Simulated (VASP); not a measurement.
A run of VASP 6.6.1:

INCAR

```
PREC = Accurate ; ENCUT = 520
EDIFF = 1E-6 ; ISMEAR = -1
SIGMA = 0.01 ; LREAL = Auto
LASPH = T ; NELM = 120
ALGO = Normal ; ISIF = 2
LWAVE = F ; LCHARG = F
GGA = PE ; NBANDS = 165
NELECT = 284.0 ; GGA_COMPAT = F
```

Contents of KPOINTS:

```
Automatic mesh
0
Gamma
  1 1 1
  0.25 0.25 0.25
```

The input POSCAR:

```
HfZn15O16
1.0
    6.5598299503      0.0000000000      0.0000000000
   -3.2799149752      5.6809793815      0.0000000000
    0.0000000000      0.0000000000     10.5880969846
Zn O Hf
15 16 1
Direct
    0.3307821480      0.1628789485      0.2371315285
    0.1672966062      0.3376759878     -0.0002933744
    0.3249673498      0.1592888511      0.7584645409
    0.1715531592      0.3423751579      0.5044413141
    0.3345221839      0.6644579835      0.2478608718
    0.1667758044      0.8332908872      0.0004669533
    0.3350246461      0.6646499816      0.7536382592
    0.1682487327      0.8319137313      0.5037632983
    0.8390878348      0.1602498251      0.2364842557
    0.6661160176      0.3340399470      0.0026213324
    0.8417278481      0.1577598632      0.7588823320
    0.8371394496      0.6698014616      0.2370886322
    0.6613857243      0.8317998831     -0.0003888069
    0.8404626674      0.6747809435      0.7584109217
    0.6571863952      0.8284915740      0.5042857570
    0.3355243961      0.1724369158      0.4397718370
    0.1699805123      0.3344528559      0.1910769969
    0.3347748215      0.1680149536      0.9435939671
    0.1680027570      0.3314026616      0.6903306381
    0.3310750285      0.6683482188      0.4405302307
    0.1685581845      0.8314964485      0.1923645808
    0.3319167454      0.6672758461      0.9404944851
    0.1675253605      0.8323208354      0.6891514776
    0.8358883624      0.1642941420      0.4407828253
    0.6692726712      0.3312810156      0.1989003610
    0.8321772144      0.1670220502      0.9435679350
    0.6681964283      0.3313859322      0.6852034261
    0.8275925713      0.6650450293      0.4396951913
    0.6646381862      0.8295203167      0.1910149975
    0.8322767849      0.6655320167      0.9435446062
    0.6681421701      0.8315159816      0.6902455944
    0.6695281148      0.3310512745      0.4980468091
```

Potentials or basis: VASP PAW PBE potentials, release 64 (Zn, O, Hf_pv).

The run is started by

```console
$ cat potpaw_PBE.64/Zn/POTCAR potpaw_PBE.64/O/POTCAR potpaw_PBE.64/Hf_pv/POTCAR > POTCAR
$ mpirun -np 1 vasp_std > vasp.out
```

Hardware: 1 thread of Intel(R) Xeon(R) Platinum 8375C CPU @ 2.90GHz (Ice Lake), on a shared host.

**Question.** How long does it take, and how much memory?

**Answer.** Wall time 21 min on 1 thread of Intel(R) Xeon(R) Platinum 8375C CPU @ 2.90GHz (Ice Lake), with other jobs on the host, peak memory 0.62 GiB. Counts: scf iterations 21, k points 6.
